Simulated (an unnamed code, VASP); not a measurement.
# AlGaN2 in VASP and in the unnamed code

Contents of POSCAR:

```
AlGaN2
1.0
    3.0757558967      0.0000000000      0.0000000000
    0.0000000000      3.1320660850      0.0000000000
    0.0000000000      0.0000000000      4.4739596941
Al Ga N
1 1 2
Direct
    0.5000000000      0.5000000000      0.5011580871
    0.0000000000      0.0000000000      0.0014352643
    0.5000000000      0.0000000000      0.7380903531
    0.0000000000      0.5000000000      0.2593162955
```

The input INCAR.step1:

```
ALGO     = Normal         # electronic algorithm
EDIFF    = 1E-4           # SCF threshold, eV
ENCUT    = 520            # plane-wave cutoff, eV
GGA      = PE             # functional
ISMEAR   = 0              # smearing method
LASPH    = T              # aspherical terms in the spheres
LCHARG   = F              # write CHGCAR
LREAL    = F              # projectors in reciprocal space
LWAVE    = T              # write WAVECAR
NBANDS   = 21             # bands
NELM     = 80             # most SCF steps
PREC     = Accurate       # precision mode
SIGMA    = 0.02           # smearing width, eV
```

Contents of INCAR.step2:

```
ALGO     = Normal         # electronic algorithm
EDIFF    = 1E-6           # SCF threshold, eV
ENCUT    = 520            # plane-wave cutoff, eV
ISIF     = 2              # what is computed and relaxed
ISMEAR   = 0              # smearing method
ISTART   = 1            
LASPH    = T              # aspherical terms in the spheres
LCHARG   = F              # write CHGCAR
LMIXTAU  = T            
LREAL    = F              # projectors in reciprocal space
LWAVE    = F              # write WAVECAR
METAGGA  = R2SCAN         # meta-GGA
NBANDS   = 21             # bands
NELM     = 80             # most SCF steps
PREC     = Accurate       # precision mode
SIGMA    = 0.02           # smearing width, eV
```

KPOINTS

```
k-points
0
Gamma
  8 8 6
```

Input for the unnamed code:

```yaml
crystal:
  lattice:
    - [3.0757558967, 0.0, 0.0]
    - [0.0, 3.132066085, 0.0]
    - [0.0, 0.0, 4.4739596941]
  atoms:
    - { symbol: Al, position: [0.5, 0.5, 0.5011580871] }
    - { symbol: Ga, position: [0.0, 0.0, 0.0014352643] }
    - { symbol: "N", position: [0.5, 0.0, 0.7380903531] }
    - { symbol: "N", position: [0.0, 0.5, 0.2593162955] }
basis:
  ecutwfc: 500
kpoints:
  mp_grid: { grid: [8, 8, 6] }
  band_path: { path: [VBM, CBM], npoints: 2 }
hamiltonian:
  xc: r2scan
scf:
  occupations: { method: gaussian, width: 0.02 }
output:
  forces: true
  stress: true
  eigenvalues: true
checkpoint:
  read: start.run
  write: ck
  compress: false
  write_wavefunctions: false
  write_every: 100000
```

Alike in both runs: task single point; functional r2SCAN; k mesh 8 × 8 × 6; occupations gaussian, width 0.02 eV; no spin polarisation.

|  | VASP | unnamed code |
| --- | --- | --- |
| version | VASP 6.6.1 | unnamed code |
| potentials or method | VASP PAW PBE potentials, release 64 (Al, Ga_d, N), cutoff 520 eV | scalar-relativistic, plane waves, PAW |
| valence electrons in the cell | 26 | 26 |

```tsv
	VASP	unnamed code	unnamed code less VASP
gap on the k mesh at the Fermi level (eV)	3.34	3.33	-0.008
least direct gap on the mesh (eV)	3.34	3.33	-0.008
pressure (GPa)	2.6	2.2	-0.38
traceless stress, the component that is largest in VASP (GPa)	4.54	4.46	-0.079
rms of the force components (eV/Å)	0.038	0.000	-0.0377
```

VASP's potentials were made for PBE, not for r2SCAN. Atom by atom the forces differ by 0.038 eV/Å (rms over components).

Run times:

- unnamed code: 55 s of wall time on 1 thread of an Intel Xeon at 2.5 GHz (Skylake/Cascade Lake), started by `dft run input.yaml --threads 1 --pin off --max-ram 2560MiB --backend cpu --events-out ev --progress --plain --runs-dir out`.

Each run was timed once on a shared host, so it is rough. A time includes anything else that the run computed. The unnamed code was a development build. These times show the scale of the cost.
